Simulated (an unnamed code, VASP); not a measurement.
**MnO2 in VASP and in the unnamed code**

The input INCAR:

```
ALGO = Normal
EDIFF = 1E-6
ENCUT = 700
GGA = CA
GGA_COMPAT = F
ISIF = 2
ISMEAR = -1
ISPIN = 2
LASPH = T
LCHARG = F
LMAXMIX = 4
LORBIT = 11
LREAL = F
LWAVE = F
MAGMOM = 4 0 0
NBANDS = 24
NELM = 200
PREC = Accurate
SIGMA = 0.05
```

File KPOINTS:

```
k-points
0
Gamma
  11 11 6
```

Contents of POSCAR:

```
MnO2
1.0
    2.8565781804      0.0000000000      0.0000000000
   -1.4282890902      2.4738692722      0.0000000000
    0.0000000000      0.0000000000      4.6013740589
Mn O
1 2
Direct
    0.0000000000      0.0000000000      0.5000000000
    0.3333333333      0.6666666667      0.7062925700
    0.6666666667      0.3333333333      0.2937074300
```

Contents of input.yaml:

```yaml
crystal:
  lattice:
    - [2.8565781804, 0.0, 0.0]
    - [-1.4282890902, 2.4738692722, 0.0]
    - [0.0, 0.0, 4.6013740589]
  atoms:
    - { symbol: Mn, position: [0.0, 0.0, 0.5], spin: 4.0 }
    - { symbol: O, position: [0.3333333333, 0.6666666667, 0.70629257] }
    - { symbol: O, position: [0.6666666667, 0.3333333333, 0.29370743] }
hamiltonian:
  xc: lda
  pseudopotentials: { kind: paw }
magnetization:
  spin_polarized: true
kpoints:
  mp_grid: { grid: [11, 11, 6] }
  band_path:
    path:
      - [[0.0, 0.0, 0.0], [0.5, 0.0, 0.0], [0.3333333333, 0.3333333333, 0.0], [0.0, 0.0, 0.0], [0.0, 0.0, 0.5], [0.5, 0.0, 0.5], [0.3333333333, 0.3333333333, 0.5], [0.0, 0.0, 0.5]]
      - [[0.5, 0.0, 0.5], [0.5, 0.0, 0.0]]
      - [[0.3333333333, 0.3333333333, 0.0], [0.3333333333, 0.3333333333, 0.5]]
    npoints: 14
scf:
  occupations: { method: fermi_dirac, width: 0.05 }
  n_extra_bands: 7
output:
  forces: true
  stress: true
  eigenvalues: true
  fatbands: true
```

Alike in both runs: functional LDA; k mesh 11 × 11 × 6; occupations fermi-dirac, width 0.05 eV; collinear spin.

```csv
,VASP,unnamed code
version,VASP 6.6.1,unnamed code
potentials or method,"VASP PAW LDA potentials, release 64 (Mn_sv, O)",unnamed-code PAW
plane-wave cutoff (eV),700,420
valence electrons in the cell,27,27
task,single point,band structure
```

|  | VASP | unnamed code | unnamed code less VASP |
| --- | --- | --- | --- |
| gap on the k mesh at the Fermi level (eV) | 0.33 | 0.44 | +0.117 |
| least direct gap on the mesh (eV) | 0.36 | 0.49 | +0.122 |
| pressure (GPa) | -8.8 | -8.9 | -0.01 |
| traceless stress, the component that is largest in VASP (GPa) | 2.35 | 2.55 | +0.201 |
| rms of the force components (eV/Å) | 0.250 | 0.261 | +0.0102 |
| net moment per atom (μB) | 1.00 | 1.00 | 0.000 |
| size of the moment on the site where the two differ most (μB) | 2.67 | 2.47 | -0.203 |

LDA's correlation is that of Perdew and Zunger in VASP and of Perdew and Wang (1992) in the unnamed code. Site moments also hang on the region over which each program counts them. Atom by atom the forces differ by 0.010 eV/Å (rms over components).

Noted on the unnamed code's run: Pulay correction over one GPa.

Run times:

|  | VASP | unnamed code |
| --- | --- | --- |
| wall time | not given | 15 s |
| run on | 1 core | 1 thread |
| processor | AMD EPYC 7R43 (Zen 3) | Intel Xeon at 2.3 GHz |
| launch command | `mpirun -np 1 vasp_std > vasp.out` | `dft run input.yaml --threads 1 --pin off --max-ram 3584MiB --backend cpu --events-out ev --progress --plain --runs-dir out` |

Each run was timed once on a host shared with other jobs, which can slow it. A run may also have computed things that aren't shown. The unnamed code was a development build. These times show the scale of the cost.
